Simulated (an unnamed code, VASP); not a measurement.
**SnAs: VASP beside the unnamed code**

INCAR

```
SYSTEM = SnAs
  PREC = Accurate
  ENCUT = 400
  EDIFF = 1E-8
  ISMEAR = -1
  SIGMA = 0.05
  LREAL = .FALSE.
  LASPH = .TRUE.
  NELM = 120
  ALGO = Normal
  ISIF = 2
  LWAVE = .FALSE.
  LCHARG = .FALSE.
  GGA = PS
  LEFG = .TRUE.
  NBANDS = 16
  GGA_COMPAT = .FALSE.
```

Contents of KPOINTS:

```
regular mesh
0
G
  13 13 13
  0 0 0
```

Contents of POSCAR:

```
SnAs
1.0
    0.0000000000      2.8565745416      2.8565745416
    2.8565745416      0.0000000000      2.8565745416
    2.8565745416      2.8565745416      0.0000000000
Sn As
1 1
Direct
    0.0000000000      0.0000000000      0.0000000000
    0.5000000000      0.5000000000      0.5000000000
```

Input for the unnamed code:

```yaml
crystal:
  lattice:
    - [0.0, 2.8565745416, 2.8565745416]
    - [2.8565745416, 0.0, 2.8565745416]
    - [2.8565745416, 2.8565745416, 0.0]
  atoms:
    - { symbol: Sn, position: [0.0, 0.0, 0.0] }
    - { symbol: As, position: [0.5, 0.5, 0.5] }
kpoints:
  mp_grid: { grid: [13, 13, 13] }
scf:
  occupations: { method: fermi_dirac, width: 0.05 }
hamiltonian:
  xc: pbesol
  pseudopotentials: { kind: paw }
output:
  forces: true
  stress: true
  eigenvalues: true
  efg: { contact_densities: true }
  populations: true
```

Alike in both runs: task electric field gradients; functional PBEsol; k mesh 13 × 13 × 13; occupations fermi-dirac, width 0.05 eV; no spin polarisation.

|  | VASP | unnamed code |
| --- | --- | --- |
| version | VASP 6.6.1 | unnamed code |
| potentials or method | VASP PAW PBE potentials, release 64 (Sn_d, As) | PAW with the unnamed code's default frozen-core files, scalar-relativistic |
| plane-wave cutoff (eV) | 400 | 420 |
| valence electrons in the cell | 19 | 29 |

|  | VASP | unnamed code | unnamed code less VASP |
| --- | --- | --- | --- |
| pressure (GPa) | 0.1 | 0.0 | -0.09 |

VASP's potentials were made for PBE, not for PBEsol. With one functional, cell and mesh, what is left measures potentials, basis and numerics. VASP's potentials hold 19 valence electrons a cell and the unnamed code's 29, so a difference there can come from the potentials and not from the codes.

Run times:

|  | VASP | unnamed code |
| --- | --- | --- |
| wall time | not given | 8.2 s |
| run on | 1 core | 1 thread |
| processor | Intel Xeon Platinum 8259CL (Skylake/Cascade Lake) | Arm Neoverse V1 |
| launch command | `mpirun -np 1 vasp_std > vasp.out` | `dft run input.yaml --threads 1 --pin off --max-ram 2048MiB --backend cpu --events-out ev --progress --plain --runs-dir out` |

Each time is that of a single run on a shared host, so it is rough. A time includes anything else that the run computed. The unnamed code was a development build.
